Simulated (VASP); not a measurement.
Here is a VASP 6.6.1 calculation.

INCAR

```
SYSTEM = WS2
PREC = Accurate
ENCUT = 400
EDIFF = 1E-8
ISMEAR = -1
SIGMA = 0.03
LREAL = .False.
LASPH = .True.
NELM = 120
ALGO = Normal
ISIF = 2
LWAVE = .False.
LCHARG = .False.
GGA = PS
LEFG = .True.
NBANDS = 20
GGA_COMPAT = .False.
```

Contents of KPOINTS:

```
regular mesh
0
Gamma
  15 15 15
  0 0 0
```

POSCAR

```
WS2
1.0
    1.5790003843      0.9116362969      6.2865966000
   -1.5790003843      0.9116362969      6.2865966000
    0.0000000000     -1.8232725938      6.2865966000
W S
1 2
Direct
    0.0000000000      0.0000000000      0.0000000000
    0.7503000000      0.7503000000      0.7503000000
    0.5810000000      0.5810000000      0.5810000000
```

Potentials or basis: VASP PAW PBE potentials, release 64 (W_sv, S).

The run is started by

```sh
$ cat potpaw_PBE.64/W_sv/POTCAR potpaw_PBE.64/S/POTCAR > POTCAR
$ mpirun -np 1 vasp_std > vasp.out
```

Task: Predict the largest force.

Result: 0.924 eV/Å.

Task: Estimate the band gap on the k mesh.

Result: 1.11 eV (least direct gap 1.97 eV).

Task: What does it give for the pressure?

Result: -3.9 GPa.

Stress tensor (GPa, compression positive):
```
-2.94  0.00  0.00
 0.00 -2.94  0.00
 0.00  0.00 -5.70
```

Caveat: the cell differs from its parent crystal (zz strain of +2 %); the cell stands under tension; without QUAD_EFG the Cq values of the log hold for a quadrupole moment of 1 mb, not for the nuclei; the PAW data sets were made with another functional, which shifts forces and pressure a little; spin-orbit coupling is left out, which moves the levels of the heavy elements. A k mesh can miss the band edges.

Cost: the VASP run behind this (3 atoms in its input) needed 24 min (wall time) on one MPI rank of virtual AMD Turin. The host was shared with other jobs.
